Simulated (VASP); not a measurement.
# Ti9O20 (a cell with a defect) in VASP: notebook, part 2 of 2

VASP 6.6.1.

## (3) Single point, PBEsol, collinear spin

The input, INCAR:

```
SYSTEM = Ti9O20
PREC = Accurate
ENCUT = 520
EDIFF = 1E-6
ISMEAR = 0
SIGMA = 0.02
LREAL = Auto
LASPH = .True.
NELM = 150
ALGO = Normal
ISIF = 2
LWAVE = .False.
LCHARG = .True.
ISPIN = 2
MAGMOM = 0 0 0 0 0 0 0 0 0 0.167 0 0.167 0 0 0 0 0 0 0.167 0 0.167 0 0 0.167 0.167 0 0 0 0
LORBIT = 11
LMAXMIX = 4
GGA = PS
LELF = .True.
LVHAR = .True.
NELECT = 229.0
NBANDS = 138
LUSENCCL = .False.
```

The input, KPOINTS:

```
Automatic mesh
0
Gamma
  2 2 2
  0.5 0.5 0.5
```

The input, POSCAR:

```
Ti9O20
1.0
   -5.6531885842      1.8843961947     -4.7791519191
   -1.8843961947     -5.6531885842      4.7791519191
    1.8843961947      5.6531885842      4.7791519191
Ti O
9 20
Direct
   -0.0033708641     -0.0052963099     -0.0005035557
    0.8062991059      0.2049361760      0.5990864613
    0.5957800760      0.4018094096      0.1965191240
    0.2059305450      0.8021409433      0.4061340826
    0.6946363323      0.5569708286      0.6618334501
    0.3066986897      0.9383318009      0.8442735651
    0.1079344574      0.1689396533      0.4629603488
    0.9012721405      0.3507570332      0.0504111403
    0.4960333324      0.7392341217      0.2325531007
    0.7129229334      0.7597545982      0.8588684784
    0.3028407760      0.1664655365      0.0643025250
    0.0896498827      0.3484059982      0.6472294284
    0.9012783112      0.5579825171      0.2582394492
    0.4997437704      0.9637177402      0.4647685414
    0.6063779880      0.6125550173      0.4211854343
    0.1950436229      0.0160850686      0.6069017021
    0.9935802917      0.2059307497      0.2067428964
    0.8093059809      0.4152267517      0.8133179855
    0.4012772421      0.8496800990      0.0492454490
    0.7023780264      0.3362851601      0.4375844062
    0.3021400398      0.7543433538      0.6418132322
    0.0998198182      0.9369166800      0.2348147348
    0.9016095210      0.1435593264      0.8430084724
    0.5012173825      0.5421963587      0.0531227416
    0.4015651491      0.3518821498      0.5524221626
    1.0105244275      0.7937847095      0.7886806322
    0.7922036416      0.9800189230      0.3847925100
    0.5998165037      0.1945504332      0.9859043571
    0.2025075537      0.5882995726      0.1952284543
```

Potentials or basis: VASP PAW PBE potentials, release 64 (Ti_sv, O).

Started as:

```bash
cat potpaw_PBE.64/Ti_sv/POTCAR potpaw_PBE.64/O/POTCAR > POTCAR
mpirun -np 1 vasp_std > vasp.out
```

OUTCAR:

```text
SYSTEM = Ti9O20
   PREC = Accurate
   ENCUT = 520
   EDIFF = 1E-6
   ISMEAR = 0
   LREAL = Auto
   LASPH = .True.
   NELM = 150
   ISIF = 2
   ISPIN = 2
   LORBIT = 11
   GGA = PS
   NELECT = 229.0

 ion  position               nearest neighbor table
   1  0.997  0.995  0.999-  10 1.83  22 1.89  23 1.95  11 1.96  17 2.01  26 2.04
   2  0.806  0.205  0.599-  12 1.83  20 1.88  23 1.95  14 1.96  18 2.01  27 2.03
   3  0.596  0.402  0.197-  24 1.84  11 1.88  13 1.95  20 1.96  28 2.02  15 2.03
   4  0.206  0.802  0.406-  21 1.84  14 1.89  13 1.95  22 1.96  29 2.01  16 2.04
   5  0.695  0.557  0.662-  10 1.83  25 1.84  15 1.90  18 1.94  26 2.01  20 2.16
   6  0.307  0.938  0.844-  21 1.83  19 1.84  26 1.90  28 1.94  16 2.01  11 2.16
   7  0.108  0.169  0.463-  12 1.83  25 1.84  16 1.90  17 1.94  27 2.01  22 2.16
   8  0.901  0.351  0.050-  17 1.92  28 1.92  29 1.92  18 1.92  23 1.98  13 1.98
   9  0.496  0.739  0.233-  24 1.83  19 1.84  27 1.90  29 1.94  15 2.00  14 2.17
  10  0.713  0.760  0.859-   5 1.83   1 1.83
  11  0.303  0.166  0.064-   3 1.88   1 1.96   6 2.16
  12  0.090  0.348  0.647-   7 1.83   2 1.83
  13  0.901  0.558  0.258-   4 1.95   3 1.95   8 1.98
  14  0.500  0.964  0.465-   4 1.89   2 1.96   9 2.17
  15  0.606  0.613  0.421-   5 1.90   9 2.00   3 2.03
  16  0.195  0.016  0.607-   7 1.90   6 2.01   4 2.04
  17  0.994  0.206  0.207-   8 1.92   7 1.94   1 2.01
  18  0.809  0.415  0.813-   8 1.92   5 1.94   2 2.01
  19  0.401  0.850  0.049-   6 1.84   9 1.84
  20  0.702  0.336  0.438-   2 1.88   3 1.96   5 2.16
  21  0.302  0.754  0.642-   6 1.83   4 1.84
  22  0.100  0.937  0.235-   1 1.89   4 1.96   7 2.16
  23  0.902  0.144  0.843-   1 1.95   2 1.95   8 1.98
  24  0.501  0.542  0.053-   9 1.83   3 1.84
  25  0.402  0.352  0.552-   7 1.84   5 1.84
  26  0.011  0.794  0.789-   6 1.90   5 2.01   1 2.04
  27  0.792  0.980  0.385-   9 1.90   7 2.01   2 2.03
  28  0.600  0.195  0.986-   8 1.92   6 1.94   3 2.02
  29  0.203  0.588  0.195-   8 1.92   9 1.94   4 2.01

  LATTYP: Found a body centered tetragonal cell.
 ALAT       =     8.4272759759
 C/A-ratio  =     1.1342103742

  Lattice vectors:

 A1 = (   1.8843961947,   5.6531885842,  -4.7791519191)
 A2 = (  -1.8843961947,  -5.6531885842,  -4.7791519191)
 A3 = (  -5.6531885842,   1.8843961947,   4.7791519191)

Analysis of symmetry for initial positions (statically):
=====================================================================
 Subroutine PRICEL returns:
 Original cell was already a primitive cell.

 Routine SETGRP: Setting up the symmetry group for a
 body centered tetragonal supercell.

 Subroutine GETGRP returns: Found  1 space group operations
 (whereof  1 operations were pure point group operations)
 out of a pool of 16 trial point group operations.

The static configuration has the point symmetry C_1 .

Analysis of symmetry for dynamics (positions and initial velocities):
=====================================================================
 Subroutine PRICEL returns:
 Original cell was already a primitive cell.

 Routine SETGRP: Setting up the symmetry group for a
 body centered tetragonal supercell.

 Subroutine GETGRP returns: Found  1 space group operations
 (whereof  1 operations were pure point group operations)
 out of a pool of 16 trial point group operations.

The dynamic configuration has the point symmetry C_1 .

Analysis of structural, dynamic, and magnetic symmetry:
=====================================================================
 Subroutine PRICEL returns:
 Original cell was already a primitive cell.

 Routine SETGRP: Setting up the symmetry group for a
 body centered tetragonal supercell.

[... 155 lines left out ...]
   IMIX   =      4    mixing-type and parameters
     AMIX     =   0.40;   BMIX     =  1.00
     AMIX_MAG =   1.60;   BMIX_MAG =  1.00
  volume/ion in A,a.u.               =      11.70        78.98
  Fermi-wavevector in a.u.,A,eV,Ry     =   1.435858  2.713379 28.050981  2.061689
  Thomas-Fermi vector in A             =   2.555110
   LORBIT       =     11    0 simple, 1 ext, 2 COOP (PROOUT), +10 PAW based schemes
   GGA     = PS    functional components
   LHFCALC =     F    Hartree Fock is set to
   AEXX    =    0.0000 exact exchange contribution
   IVDW    =     0    specifies the selected vdW correction
   LEPSILON=     F    determine dielectric tensor
   LRPA    =     F    only Hartree local field effects (RPA)
 spin polarized calculation
 Gauss-broadening in eV      SIGMA  =   0.02
  energy-cutoff  :      520.00
  volume of cell :      339.41
 maximum number of plane-waves:      9168
 NGX is ok and might be reduce to    60

 number of electron     229.0000001 magnetization       3.0001074

 Free energy of the ion-electron system (eV)
  ---------------------------------------------------
  ext. energy  EPLUGINS =         0.00000000
  ---------------------------------------------------
  free energy    TOTEN  =      -254.64149169 eV

  energy without entropy =     -254.63692271  energy(sigma->0) =     -254.63920720

 E-fermi :   2.4065     XC(G=0): -10.7856

 val. band max:        2.4001596559   @ k =   0.2500  -0.2500   0.2500
 cond. band min:       2.6049389219   @ k =  -0.2500   0.2500   0.2500
 fundamental gap:      0.2047792660
 Fermi energy:         2.4064932162

 spin component 1

 k-point     1 :       0.2500    0.2500    0.2500
  band No.  band energies     occupation
      1     -53.5265      1.00000
      2     -53.2840      1.00000
      3     -53.2802      1.00000
      4     -53.2782      1.00000
      5     -53.2752      1.00000
      6     -53.1424      1.00000
[... 505 lines left out ...]
    125       6.1745      0.00000
    126       6.2001      0.00000
 Fermi energy:         2.4064932162

 spin component 2

 k-point     1 :       0.2500    0.2500    0.2500
  band No.  band energies     occupation
      1     -53.5441      1.00000
      2     -53.3186      1.00000
      3     -53.3139      1.00000
      4     -53.3118      1.00000
      5     -53.3097      1.00000
      6     -53.1857      1.00000
[... 505 lines left out ...]
    125       6.1885      0.00000
    126       6.2049      0.00000
 [bands above 126 left out]

------------------------ aborting loop because EDIFF is reached ----------------------------------------

  FORCE on cell =-STRESS in cart. coord.  units (eV):
  Direction    XX          YY          ZZ          XY          YZ          ZX
  --------------------------------------------------------------------------------------
  -------------------------------------------------------------------------------------
  Total       15.7387920     15.7293888      9.8080703      0.0031082     -0.0339594     -0.0125902
  in kB       74.2945078     74.2501203     46.2987091      0.0146721     -0.1603044     -0.0594314
  external PRESSURE =      64.9477791 kB  Pullay stress =       0.0000000 kB

 VOLUME and BASIS-vectors are now :
 -----------------------------------------------------------------------------
  energy-cutoff  :      520.00
  volume of cell :      339.41
      direct lattice vectors                 reciprocal lattice vectors
    -5.653188584  1.884396195 -4.779151919    -0.159202189  0.053067396  0.000000000
    -1.884396195 -5.653188584  4.779151919    -0.106134793 -0.053067396  0.104621073
     1.884396195  5.653188584  4.779151919    -0.053067396  0.106134793  0.104621073

 POSITION                                       TOTAL-FORCE (eV/Angst)
 -----------------------------------------------------------------------------------
     -5.62510      1.90514      4.76754        -0.063244     -0.014905      0.009525
     -3.81543      3.74759     -0.01088         0.063550      0.017913      0.004480
     -3.75491     -0.03786      0.01218        -0.017696      0.067237     -0.017220
     -1.91040     -1.85065      4.79036        -0.001799     -0.056695     -0.007114
     -3.72931      1.90178      2.50508        -0.018213      0.024557     -0.048089
     -1.91107      0.04621      7.05358        -0.021916     -0.023017      0.045005
[... 21 lines left out ...]
     -1.89965      5.60396      2.77496         0.025284     -0.005081     -0.012027
     -1.88552     -1.84050      2.77679        -0.027132      0.007152     -0.010979
 -----------------------------------------------------------------------------------
    total drift:                               -0.012753     -0.007712     -0.008841

  FREE ENERGIE OF THE ION-ELECTRON SYSTEM (eV)
  ---------------------------------------------------
  free  energy   TOTEN  =      -254.6414916948 eV

  energy  without entropy=     -254.6369227065  energy(sigma->0) =     -254.63920720

 total charge

# of ion       s       p       d       tot
------------------------------------------
    1        2.236   6.316   1.841  10.393
    2        2.236   6.317   1.841  10.394
    3        2.236   6.316   1.841  10.393
    4        2.236   6.316   1.840  10.391
    5        2.245   6.326   1.864  10.435
    6        2.245   6.326   1.863  10.434
[... 21 lines left out ...]
   28        1.569   3.483   0.000   5.052
   29        1.569   3.483   0.000   5.052
--------------------------------------------------
tot         51.676 125.851  16.623 194.150

 magnetization (x)

# of ion       s       p       d       tot
------------------------------------------
    1       -0.001  -0.001  -0.035  -0.037
    2       -0.001  -0.001  -0.036  -0.039
    3       -0.001  -0.001  -0.035  -0.038
    4       -0.001  -0.001  -0.036  -0.039
    5       -0.002  -0.001  -0.045  -0.048
    6       -0.002  -0.001  -0.046  -0.049
[... 21 lines left out ...]
   28        0.001   0.082   0.000   0.083
   29        0.001   0.082   0.000   0.083
--------------------------------------------------
tot          0.029   2.789  -0.342   2.476
```

Wall time 2.6 min (1 × NVIDIA H100 80GB with 1 thread of AMD EPYC 7R13 (Zen 3), shared host); peak memory 1.6 GiB.

Results:

```yaml
Free_energy: -254.6415 eV
Largest_force: 0.104 eV/Å
Net_moment: 3.00 μB per cell
Site_moments: Ti -0.04, -0.05, -0.02 (each value once); O +0.10, +0.19, +0.06, +0.20, +0.16, +0.17, +0.08, +0.09, +0.28, +0.27 (each value once) μB
Valence_electrons_inside_the_program's_atomic_spheres: Ti 10.39, 10.44, 10.43, 10.37 (each value once); O 5.00, 5.02, 5.05, 5.01, 5.03, 4.99 (each value once)
```

Forces on the atoms (eV/Å):
```
Ti  -0.063 -0.015  0.010
Ti   0.064  0.018  0.004
Ti  -0.018  0.067 -0.017
Ti  -0.002 -0.057 -0.007
Ti  -0.018  0.025 -0.048
Ti  -0.022 -0.023  0.045
Ti   0.030 -0.023 -0.035
Ti   0.003 -0.004  0.002
Ti   0.018  0.018  0.050
O    0.080  0.002  0.066
O    0.025 -0.001  0.009
O   -0.083 -0.003  0.056
O   -0.008 -0.002  0.025
O   -0.005 -0.002  0.002
O   -0.001 -0.040  0.017
O   -0.001  0.038  0.012
O    0.008  0.029  0.013
O   -0.005 -0.022  0.012
O   -0.004  0.008  0.005
O    0.003 -0.023 -0.006
O   -0.003  0.072 -0.065
O    0.001  0.026 -0.005
O   -0.001 -0.002 -0.025
O    0.003 -0.081 -0.057
O    0.000 -0.002 -0.005
O    0.031 -0.003 -0.014
O   -0.031 -0.002 -0.021
O    0.025 -0.005 -0.012
O   -0.027  0.007 -0.011
```

Caveat: the k points lie up to 0.50 Å⁻¹ apart; the cell carries a net charge on a neutralising background, which shifts energy and pressure; the cell is charged against a uniform background, so pressure and absolute levels hang on convention; the PAW data sets were made with another functional, which shifts forces and pressure a little; semilocal functionals often make such compounds metallic where correlation or magnetic order opens a gap, which also shifts bond lengths.
